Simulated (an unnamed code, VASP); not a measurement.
# Two plane-wave programs on Nb3GaSe2

```xyz
6
Lattice="3.4565 0.0000 0.0000 0.0000 3.4565 0.0000 0.0000 0.0000 12.8621" Properties=species:S:1:pos:R:3 pbc="T T T"
Nb    0.0000    0.0000    8.5503
Nb    0.0000    0.0000    4.3118
Nb    1.7282    1.7282    6.4311
Ga    0.0000    0.0000    0.0000
Se    1.7282    1.7282   11.1662
Se    1.7282    1.7282    1.6960
```

Change from the starting cell: species swapped into the Er2Mg3Ru type (P4/mmm, No. 123).

Alike in both runs: task single point; functional PBE; k mesh 6 × 6 × 2; occupations gaussian, width 0.1 eV; no spin polarisation.

```csv
,VASP,unnamed code
version,VASP 6.6.1,unnamed code
potentials or method,"VASP PAW PBE potentials, release 64 (Nb_sv, Ga_d, Se)","scalar-relativistic, plane waves, PAW"
plane-wave cutoff (eV),520,420
valence electrons in the cell,64,84
```

```csv
,VASP,unnamed code,unnamed code less VASP
gap on the k mesh at the Fermi level (eV),none,none,-
pressure (GPa),-17.2,-17.1,+0.06
"traceless stress, the component that is largest in VASP (GPa)",-3.92,-3.92,+0.002
rms of the force components (eV/Å),0.649,0.646,-0.0028
```

Atom by atom the forces differ by 0.003 eV/Å (rms over components). A gap of «none» marks a metal or a gap that the smearing closes. VASP's potentials hold 64 valence electrons a cell and the unnamed code's 84, so a difference there can come from the potentials and not from the codes.

Cost of the runs:

- unnamed code: 18 s of wall time on 1 thread of an AMD EPYC (Zen 3), started by `dft run input.yaml --threads 1 --pin off --max-ram 2560MiB --backend cpu --events-out ev --progress --plain --runs-dir out`.

Each run was timed once on a host shared with other jobs, which can slow it. A run may also have computed things that aren't shown. The unnamed code was a development build. These times show the scale of the cost.
